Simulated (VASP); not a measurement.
# BP (gw) (R3m) in VASP: single point with PBEsol

Aim: the single point of BP (gw) with PBEsol.

Everything below comes from runs of VASP 6.6.1. Logs are shortened: lines on timing, memory, paths and dates and some standing lists are left out, and cuts for length are marked.

## Step 1: The cell of the first run

It takes space group R3m (No. 160, trigonal). Conventional cell: a = 3.228 Å, b = 3.228 Å, c = 7.813 Å, α = 90.00°, β = 90.00°, γ = 120.00°. B (site symmetry 3m) has 4 P at 1.96 to 1.97 Å within 2.6 Å. P (site symmetry 3m) has 4 B at 1.96 to 1.97 Å within 2.6 Å.

## Step 2: Single point, PBEsol

Input file INCAR:

```
SYSTEM = BP
PREC = Accurate
ENCUT = 500
EDIFF = 1E-6
ISMEAR = 0
SIGMA = 0.01
LREAL = .False.
LASPH = .True.
NELM = 120
ALGO = Normal
ISIF = 2
LWAVE = .False.
LCHARG = .True.
GGA = PS
LELF = .True.
LVHAR = .True.
NBANDS = 11
GGA_COMPAT = .False.
```

Input file KPOINTS:

```
regular mesh
0
Gamma
  6 6 6
  0 0 0
```

Input file POSCAR:

```
BP
1.0
   -0.0182084199      2.2645275338      2.2645275338
    2.2645275338     -0.0182084199      2.2645275338
    2.2645275338      2.2645275338     -0.0182084199
B P
1 1
Direct
   -0.0003498356     -0.0003498356     -0.0003498356
    0.2503498356      0.2503498356      0.2503498356
```

Potentials or basis: VASP PAW PBE potentials, release 64 (B, P).

Run with:

```
$ cat potpaw_PBE.64/B/POTCAR potpaw_PBE.64/P/POTCAR > POTCAR
$ mpirun -np 1 vasp_std > vasp.out
```

OUTCAR:

```text
SYSTEM = BP
   PREC = Accurate
   ENCUT = 500
   EDIFF = 1E-6
   ISMEAR = 0
   LREAL = .False.
   LASPH = .True.
   NELM = 120
   ISIF = 2
   GGA = PS

 ion  position               nearest neighbor table
   1  1.000  1.000  1.000-   2 1.96   2 1.97   2 1.97   2 1.97
   2  0.250  0.250  0.250-   1 1.96   1 1.97   1 1.97   1 1.97

  LATTYP: Found a trigonal (rhomboedric) cell.
 ALAT       =     3.2025773135
 COS(alpha) =     0.4919433824

  Lattice vectors:

 A1 = (  -0.0182084199,   2.2645275338,   2.2645275338)
 A2 = (   2.2645275338,  -0.0182084199,   2.2645275338)
 A3 = (   2.2645275338,   2.2645275338,  -0.0182084199)

Analysis of symmetry for initial positions (statically):
=====================================================================
 Subroutine PRICEL returns:
 Original cell was already a primitive cell.

 Routine SETGRP: Setting up the symmetry group for a
 trigonal (rhombohedral) supercell.

 Subroutine GETGRP returns: Found  6 space group operations
 (whereof  6 operations were pure point group operations)
 out of a pool of 12 trial point group operations.

The static configuration has the point symmetry C_3v.

Analysis of symmetry for dynamics (positions and initial velocities):
=====================================================================
 Subroutine PRICEL returns:
 Original cell was already a primitive cell.

 Routine SETGRP: Setting up the symmetry group for a
 trigonal (rhombohedral) supercell.

 Subroutine GETGRP returns: Found  6 space group operations
 (whereof  6 operations were pure point group operations)
 out of a pool of 12 trial point group operations.

The dynamic configuration has the point symmetry C_3v.

 Subroutine INISYM returns: Found  6 space group operations
 (whereof  6 operations are pure point group operations),
 and found     1 'primitive' translations

----------------------------------------------------------------------------------------

                                     Primitive cell

  volume of cell :      23.5055

  direct lattice vectors                    reciprocal lattice vectors
    -0.018208420  2.264527534  2.264527534    -0.218151252  0.219919563  0.219919563
     2.264527534 -0.018208420  2.264527534     0.219919563 -0.218151252  0.219919563
     2.264527534  2.264527534 -0.018208420     0.219919563  0.219919563 -0.218151252

  length of vectors
     3.202577314  3.202577314  3.202577314     0.379893666  0.379893666  0.379893666

  position of ions in fractional coordinates (direct lattice)
     0.999650164  0.999650164  0.999650164
[... 81 lines left out ...]
   NSW    =      0    number of steps for IOM
   IBRION =     -1    ionic relax: 0-MD 1-quasi-New 2-CG
   NFREE  =      0    steps in history (QN), initial steepest desc. (CG)
   ISIF   =      2    stress and relaxation
   ISYM   =      2    0-nonsym 1-usesym 2-fastsym
   POTIM  = 0.5000    time-step for ionic-motion
   TEBEG  =    0.0;   TEEND  =   0.0 temperature during run
   PSTRESS=    0.0 pullay stress
   NELECT =       8.0000    total number of electrons
   NUPDOWN=      -1.0000    fix difference up-down
   EMIN   =  10.00;   EMAX   =-10.00  energy-range for DOS
   EFERMI =   0.00;   METHOD = LEGACY
   ISMEAR =     0;   SIGMA  =   0.01  broadening in eV -4-tet -1-fermi 0-gaus
   EFERMI_NEDOS =   21; number of points for ismear=-14 and -15
   IALGO  =     38    algorithm
   IMIX   =      4    mixing-type and parameters
     AMIX     =   0.40;   BMIX     =  1.00
     AMIX_MAG =   1.60;   BMIX_MAG =  1.00
  volume/ion in A,a.u.               =      11.75        79.31
  Fermi-wavevector in a.u.,A,eV,Ry     =   1.143006  2.159967 17.775492  1.306462
  Thomas-Fermi vector in A             =   2.279702
   LORBIT       =      0    0 simple, 1 ext, 2 COOP (PROOUT), +10 PAW based schemes
   GGA     = PS    functional components
   LHFCALC =     F    Hartree Fock is set to
   AEXX    =    0.0000 exact exchange contribution
   IVDW    =     0    specifies the selected vdW correction
   LEPSILON=     F    determine dielectric tensor
   LRPA    =     F    only Hartree local field effects (RPA)
 non-spin polarized calculation
 Gauss-broadening in eV      SIGMA  =   0.01
  energy-cutoff  :      500.00
  volume of cell :       23.51
 maximum number of plane-waves:       604
   NGX = 11   NGY = 11   NGZ = 11

 number of electron       8.0000000 magnetization

 Free energy of the ion-electron system (eV)
  ---------------------------------------------------
  ext. energy  EPLUGINS =         0.00000000
  ---------------------------------------------------
  free energy    TOTEN  =       -13.64931851 eV

  energy without entropy =      -13.64931851  energy(sigma->0) =      -13.64931851

 E-fermi :   7.4878     XC(G=0): -11.0179

 val. band max:        7.4077198763   @ k =   0.0000   0.0000   0.0000
 cond. band min:       8.5500252654   @ k =   0.5000   0.5000   0.0000
 fundamental gap:      1.1423053891
 Fermi energy:         7.4878469202

 k-point     1 :       0.0000    0.0000    0.0000
  band No.  band energies     occupation
      1      -8.1063      2.00000
      2       7.3066      2.00000
      3       7.3066      2.00000
      4       7.4077      2.00000
      5      10.6199      0.00000
      6      10.6199      0.00000
      7      10.8093      0.00000
      8      14.6009      0.00000
      9      18.5416      0.00000
     10      19.4414      0.00000
     11      19.4414      0.00000
[... 309 lines left out ...]
 k-point    24 :      -0.3333    0.5000    0.1667
  band No.  band energies     occupation
      1      -3.0591      2.00000
      2      -0.8613      2.00000
      3       2.0007      2.00000
      4       2.1384      2.00000
      5      11.0652      0.00000
      6      11.6881      0.00000
      7      16.3622      0.00000
      8      17.0386      0.00000
      9      20.1893      0.00000
     10      23.4472      0.00000
     11      23.6583      0.00000

 [... further k-points ...]
[... 5 lines left out ...]
  --------------------------------------------------------------------------------------
  -------------------------------------------------------------------------------------
  Total       -0.3928229     -0.3928229     -0.3928229      0.2132762      0.2132762      0.2132762
  in kB      -26.7755245    -26.7755245    -26.7755245     14.5372914     14.5372914     14.5372914
  external PRESSURE =     -26.7755245 kB  Pullay stress =       0.0000000 kB

 VOLUME and BASIS-vectors are now :
 -----------------------------------------------------------------------------
  energy-cutoff  :      500.00
  volume of cell :       23.51
      direct lattice vectors                 reciprocal lattice vectors
    -0.018208420  2.264527534  2.264527534    -0.218151252  0.219919563  0.219919563
     2.264527534 -0.018208420  2.264527534     0.219919563 -0.218151252  0.219919563
     2.264527534  2.264527534 -0.018208420     0.219919563  0.219919563 -0.218151252

 POSITION                                       TOTAL-FORCE (eV/Angst)
 -----------------------------------------------------------------------------------
      4.50927      4.50927      4.50927         0.000587      0.000587      0.000587
      1.12929      1.12929      1.12929        -0.000587     -0.000587     -0.000587
 -----------------------------------------------------------------------------------
    total drift:                                0.000018      0.000018      0.000018

  FREE ENERGIE OF THE ION-ELECTRON SYSTEM (eV)
  ---------------------------------------------------
  free  energy   TOTEN  =       -13.6493185121 eV

  energy  without entropy=      -13.6493185121  energy(sigma->0) =      -13.64931851
```

stdout:

```text
POSCAR found type information on POSCAR B P
 POSCAR found :  2 types and       2 ions
 scaLAPACK will be used
 -----------------------------------------------------------------------------
|                                                                             |
|                                                                             |
|     You enforced a specific xc type in the INCAR file but a different       |
|     I HOPE YOU KNOW WHAT YOU ARE DOING!                                     |
|                                                                             |
 -----------------------------------------------------------------------------

 LDA part: xc-table for (Slater+PW92), standard interpolation
 POSCAR, INCAR and KPOINTS ok, starting setup
 FFT: planning ... GRIDC
 FFT: planning ... GRID_SOFT
 FFT: planning ... GRID
 WAVECAR not read
 entering main loop
```

Wall time 6.5 s (1 thread of Intel Xeon 8259CL, shared host); peak memory 0.13 GiB.

What came out:

```
Free energy            : -13.6493 eV
Pressure               : -2.7 GPa
Band gap on the k mesh : 1.14 eV, indirect (least direct gap 3.21 eV)
```

Stress tensor (GPa, compression positive):
```
-2.68  1.45  1.45
 1.45 -2.68  1.45
 1.45  1.45 -2.68
```

Levels at points of the mesh, in eV from the valence-band top:
```tsv
k point	band 2	band 3	band 4	band 5	band 6	band 7
(0.00, 0.00, 0.00)	-0.10	-0.10	0.00	3.21	3.21	3.40
(0.50, 0.00, 0.00)	-9.13	-1.82	-1.78	3.68	4.54	4.66
(0.50, 0.50, 0.00)	-8.64	-4.26	-4.12	1.14	1.48	11.93
(0.50, 0.50, 0.50)	-9.11	-1.91	-1.91	3.46	4.50	4.50
```

Caveat: the PAW data sets were made with another functional, which shifts forces and pressure a little.
